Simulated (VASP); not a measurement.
# SiF in VASP: single point with HSE06+D3(BJ)

Aim: the single point of SiF with HSE06+D3(BJ).

Program: VASP 6.6.1. These are calculated values, not measurements. Logs are shortened: lines on timing, memory, paths and dates and some standing lists are left out, and cuts for length are marked.

### Step 1. The cell of the first run

The cell holds a slab with vacuum, 4 atoms: a = 3.939 Å, b = 3.939 Å, c = 32.000 Å, α = 90.00°, β = 90.00°, γ = 120.00°.

### Step 2. Single point, HSE06+D3(BJ)

Input file POSCAR:

```
SiF
1.0
    3.9392922208      0.0000000000      0.0000000000
   -1.9696461104      3.4115271361      0.0000000000
    0.0000000000      0.0000000000     32.0000000000
Si F
2 2
Direct
    0.3333333333      0.6666666667      0.5110596726
    0.6666666667      0.3333333333      0.4889403274
    0.3333333333      0.6666666667      0.5618909131
    0.6666666667      0.3333333333      0.4381090869
```

Input file INCAR.step1:

```
ALGO = Normal
DIPOL = 0.5 0.5 0.500
EDIFF = 1E-5
ENCUT = 520
GGA = PE
GGA_COMPAT = F
IDIPOL = 3
ISIF = 2
ISMEAR = 0
LASPH = T
LCHARG = F
LDIPOL = T
LREAL = F
LWAVE = T
NBANDS = 19
NELM = 120
NELMDL = -8
PREC = Accurate
SIGMA = 0.02
```

Input file INCAR.step2:

```
ALGO = Normal
DIPOL = 0.5 0.5 0.500
EDIFF = 1E-6
ENCUT = 520
GGA = PE
GGA_COMPAT = F
HFSCREEN = 0.2079
IDIPOL = 3
ISIF = 2
ISMEAR = 0
ISTART = 1
IVDW = 12
LASPH = T
LCHARG = F
LDIPOL = T
LHFCALC = T
LREAL = F
LWAVE = F
NBANDS = 19
NELM = 120
PREC = Accurate
PRECFOCK = Normal
SIGMA = 0.02
VDW_A1 = 0.383
VDW_A2 = 5.685
VDW_S6 = 1.0
VDW_S8 = 2.31
```

Input file KPOINTS:

```
k-points
0
Gamma
  6 6 1
```

Potentials or basis: VASP PAW PBE potentials, release 64 (Si, F).

Command:

```
$ cat potpaw_PBE.64/Si/POTCAR potpaw_PBE.64/F/POTCAR > POTCAR
$ cp INCAR.step1 INCAR
$ mpirun -np 1 vasp_std > vasp.out
$ cp INCAR.step2 INCAR
$ mpirun -np 1 vasp_std > vasp.out
```

OUTCAR:

```text
EDIFF = 1E-6
   ENCUT = 520
   GGA = PE
   HFSCREEN = 0.2079
   ISIF = 2
   ISMEAR = 0
   ISTART = 1
   IVDW = 12
   LASPH = T
   LHFCALC = T
   LREAL = F
   NELM = 120
   PREC = Accurate
   PRECFOCK = Normal
 IVDW          = 12

 ion  position               nearest neighbor table
   1  0.333  0.667  0.511-   3 1.63   2 2.38   2 2.38   2 2.38
   2  0.667  0.333  0.489-   4 1.63   1 2.38   1 2.38   1 2.38
   3  0.333  0.667  0.562-   1 1.63
   4  0.667  0.333  0.438-   2 1.63

  LATTYP: Found a hexagonal cell.
 ALAT       =     3.9392922208
 C/A-ratio  =     8.1232866734

  Lattice vectors:

 A1 = (   3.9392922208,   0.0000000000,   0.0000000000)
 A2 = (  -1.9696461104,   3.4115271361,   0.0000000000)
 A3 = (   0.0000000000,   0.0000000000,  32.0000000000)

Analysis of symmetry for initial positions (statically):
=====================================================================
 Subroutine PRICEL returns:
 Original cell was already a primitive cell.

 Routine SETGRP: Setting up the symmetry group for a
 hexagonal supercell.

 Subroutine GETGRP returns: Found 12 space group operations
 (whereof 12 operations were pure point group operations)
 out of a pool of 24 trial point group operations.

The static configuration has the point symmetry D_3d.

Analysis of symmetry for dynamics (positions and initial velocities):
=====================================================================
 Subroutine PRICEL returns:
 Original cell was already a primitive cell.

 Routine SETGRP: Setting up the symmetry group for a
 hexagonal supercell.

 Subroutine GETGRP returns: Found 12 space group operations
 (whereof 12 operations were pure point group operations)
 out of a pool of 24 trial point group operations.

The dynamic configuration has the point symmetry D_3d.

 Subroutine INISYM returns: Found 12 space group operations
 (whereof 12 operations are pure point group operations),
 and found     1 'primitive' translations

----------------------------------------------------------------------------------------

                                     Primitive cell

  volume of cell :     430.0481
[... 83 lines left out ...]
   POTIM  = 0.5000    time-step for ionic-motion
   TEBEG  =    0.0;   TEEND  =   0.0 temperature during run
   PSTRESS=    0.0 pullay stress
   NELECT =      22.0000    total number of electrons
   NUPDOWN=      -1.0000    fix difference up-down
   EMIN   =  10.00;   EMAX   =-10.00  energy-range for DOS
   EFERMI =   0.00;   METHOD = LEGACY
   ISMEAR =     0;   SIGMA  =   0.02  broadening in eV -4-tet -1-fermi 0-gaus
   EFERMI_NEDOS =   21; number of points for ismear=-14 and -15
   IALGO  =     38    algorithm
   IMIX   =      1    mixing-type and parameters
     AMIX     =   0.40;   BMIX     =  1.00
     AMIX_MAG =   1.60;   BMIX_MAG =  1.00
  volume/ion in A,a.u.               =     107.51       725.53
  Fermi-wavevector in a.u.,A,eV,Ry     =   0.607729  1.148442  5.025104  0.369335
  Thomas-Fermi vector in A             =   1.662298
   LORBIT       =      0    0 simple, 1 ext, 2 COOP (PROOUT), +10 PAW based schemes
   GGA     = PE    functional components
   LHFCALC =     T    Hartree Fock is set to
   PRECFOCK=normal    Normal, Fast or Accurate (Low or Medium for compatibility)
   ENCUT4O =  -1.0   cutoff for four orbital integrals eV
   NKREDX  =     1    reduce k-point grid by
   NKREDY  =     1    reduce k-point grid by
   NKREDZ  =     1    reduce k-point grid by
   AEXX    =    0.2500 exact exchange contribution
   HFSCREEN=    0.2079 screening length (either q_TF or 0.3 A-1)
   HFSCREENC=   0.2079 screening length for correlation (either q_TF or 0.3 A-1)
   ENCUTFOCK=  -1.0 apply spherical cutoff to Coloumb kernel
   IVDW    =    12    specifies the selected vdW correction
   LEPSILON=     F    determine dielectric tensor
   LRPA    =     F    only Hartree local field effects (RPA)
 non-spin polarized calculation
 Gauss-broadening in eV      SIGMA  =   0.02
  energy-cutoff  :      520.00
  volume of cell :      430.05
 maximum number of plane-waves:     11681
 NGX is ok and might be reduce to    30
  NGX = 24; NGY = 24; NGZ =180

 number of electron      21.9999992 magnetization

 dipolmoment           0.000000      0.000000      0.000000 electrons x Angstroem

 Free energy of the ion-electron system (eV)
  ---------------------------------------------------
  ext. energy  EPLUGINS =         0.00000000
  ---------------------------------------------------
  free energy    TOTEN  =       -26.04167972 eV

  energy without entropy =      -26.04167972  energy(sigma->0) =      -26.04167972

 E-fermi :  -5.4515     XC(G=0):  -1.3756

 val. band max:       -5.6364835393   @ k =   0.0000   0.0000   0.0000
 cond. band min:      -4.0783705227   @ k =   0.0000   0.0000   0.0000
 fundamental gap:      1.5581130167
 Fermi energy:        -5.4515364055

 k-point     1 :       0.0000    0.0000    0.0000
  band No.  band energies     occupation
      1     -32.6670      2.00000
      2     -32.6418      2.00000
      3     -17.0276      2.00000
      4     -13.8832      2.00000
      5     -12.2466      2.00000
      6     -11.8567      2.00000
[... 131 lines left out ...]
      6     -12.4460      2.00000
[... 11 lines left out ...]
     18       5.1082      0.00000
     19       5.1082      0.00000

------------------------ aborting loop because EDIFF is reached ----------------------------------------

 vacuum level on the upper side and lower side of the slab       (xc-potential included)         0.002         0.002

 Edisp (eV)   -0.39292

 E8    (eV) :    -0.2430

  FORCE on cell =-STRESS in cart. coord.  units (eV):
  Direction    XX          YY          ZZ          XY          YZ          ZX
  --------------------------------------------------------------------------------------
  -------------------------------------------------------------------------------------
  Total      -0.58243    -0.58243    -1.64408    -0.00000    -0.00000    -0.00000
  in kB      -2.16987    -2.16987    -6.12516    -0.00000    -0.00000    -0.00000
  external pressure =       -3.49 kB  Pullay stress =        0.00 kB

 VOLUME and BASIS-vectors are now :
 -----------------------------------------------------------------------------
  energy-cutoff  :      520.00
  volume of cell :      430.05
      direct lattice vectors                 reciprocal lattice vectors
     3.939292221  0.000000000  0.000000000     0.253852709  0.146561930  0.000000000
    -1.969646110  3.411527136  0.000000000     0.000000000  0.293123859  0.000000000
     0.000000000  0.000000000 32.000000000     0.000000000  0.000000000  0.031250000

 POSITION                                       TOTAL-FORCE (eV/Angst)
 -----------------------------------------------------------------------------------
     -0.00000      2.27435     16.35391         0.000000     -0.000000      0.301550
      1.96965      1.13718     15.64609         0.000000      0.000000     -0.301550
     -0.00000      2.27435     17.98051        -0.000000      0.000000     -0.444026
      1.96965      1.13718     14.01949         0.000000      0.000000      0.444026
 -----------------------------------------------------------------------------------
    total drift:                                0.000000     -0.000000      0.000000

  FREE ENERGIE OF THE ION-ELECTRON SYSTEM (eV)
  ---------------------------------------------------
  free  energy   TOTEN  =       -26.4345974744 eV

  energy  without entropy=      -26.4345974744  energy(sigma->0) =      -26.43459747

 vacuum level on the upper side and lower side of the slab         1.479         1.479
```

OUTCAR.step1:

```text
EDIFF = 1E-5
   ENCUT = 520
   GGA = PE
   ISIF = 2
   ISMEAR = 0
   LASPH = T
   LREAL = F
[... 369 lines left out ...]
     -0.00000      2.27435     17.98051        -0.000000      0.000000      0.229312
      1.96965      1.13718     14.01949         0.000000     -0.000000     -0.229312
 -----------------------------------------------------------------------------------
    total drift:                                0.000000     -0.000000      0.000000

  FREE ENERGIE OF THE ION-ELECTRON SYSTEM (eV)
  ---------------------------------------------------
  free  energy   TOTEN  =       -21.1928952008 eV

  energy  without entropy=      -21.1928952008  energy(sigma->0) =      -21.19289520

 vacuum level on the upper side and lower side of the slab         1.470         1.470
```

OSZICAR.step1:

```text
N       E                     dE             d eps       ncg     rms          rms(c)
DAV:   1     0.178773564940E+03    0.17877E+03   -0.76476E+03   306   0.782E+02
DAV:   2     0.495509049271E+01   -0.17382E+03   -0.16761E+03   418   0.178E+02
DAV:   3    -0.218397204867E+02   -0.26795E+02   -0.26692E+02   326   0.847E+01
[... 12 lines left out ...]
DAV:  16    -0.211927294681E+02   -0.16346E-03   -0.32568E-05   325   0.347E-02    0.794E-03
DAV:  17    -0.211928361741E+02   -0.10671E-03   -0.24069E-05   355   0.234E-02    0.519E-03
DAV:  18    -0.211928725372E+02   -0.36363E-04   -0.78110E-06   301   0.234E-02    0.387E-03
DAV:  19    -0.211928887426E+02   -0.16205E-04   -0.20199E-06   279   0.899E-03    0.164E-03
DAV:  20    -0.211928952008E+02   -0.64582E-05   -0.25926E-07   254   0.278E-03
   1 F= -.21192895E+02 E0= -.21192895E+02  d E =-.266609E-13
```

It took 1.6 h on 1 thread of Intel Xeon 8259CL, shared host; peak memory 0.71 GiB.

What came out:

```yaml
Free_energy: -26.4346 eV
Largest_force: 0.444 eV/Å
Band_gap_on_the_k_mesh: 1.56 eV
Dispersion_energy_per_atom: -0.098 eV
```

Forces on the atoms (eV/Å):
```
Si   0.000  0.000  0.302
Si   0.000  0.000 -0.302
F    0.000  0.000 -0.444
F    0.000  0.000  0.444
```

Levels at points of the mesh, in eV from the valence-band top:
```
           k point  band 8  band 9  band 10  band 11  band 12  band 13  band 14  band 15
(0.00, 0.00, 0.00)   -6.09   -6.09     0.00     0.00     1.56     4.67     4.67     4.90
(0.50, 0.00, 0.00)   -6.14   -5.53    -4.63    -1.27     2.51     5.05     5.77     9.54
```

Caveat: the PAW data sets were made with another functional, which shifts forces and pressure a little.
